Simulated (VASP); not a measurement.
# GaN: single point with LDA

GaN:

```
Ga N
1.0
     0.00000    2.22760    2.22760
     2.22760    0.00000    2.22760
     2.22760    2.22760    0.00000
Ga N
1 1
Cartesian
  0.0000 0.0000 0.0000
  1.1138 1.1138 1.1138
```

```
Program                : VASP 6.6.1
Task                   : single point
Functional             : LDA
Potentials or basis    : VASP PAW LDA potentials, release 64 (Ga_d, N_h)
Cutoff                 : 1330 eV
k mesh                 : 10 × 10 × 10
Occupations            : gaussian, width 0.02 eV
Spin                   : no spin polarisation
Dipole correction      : no
Further INCAR settings : ALGO = Normal; EDIFF = 1e-06; NBANDS = 16
```

| Item | Value |
| --- | --- |
| Pressure | 1.0 GPa |
| Band gap on the k mesh | 1.97 eV |

Levels at points of the mesh, in eV from the valence-band top:
```
           k point  band 6  band 7  band 8  band 9  band 10  band 11  band 12  band 13
(0.00, 0.00, 0.00)  -13.24    0.00    0.00    0.00     1.97    10.33    10.33    10.33
(0.50, 0.00, 0.00)  -11.86   -7.35   -1.02   -1.02     4.78     8.77    10.39    10.39
(0.50, 0.50, 0.00)  -11.38   -6.35   -2.86   -2.86     3.26     6.69    11.75    14.12
```

It took 73 s on 1 thread of Intel(R) Xeon(R) Platinum 8259CL CPU @ 2.50GHz (Skylake/Cascade Lake), with other jobs on the host, peak memory 0.25 GiB.
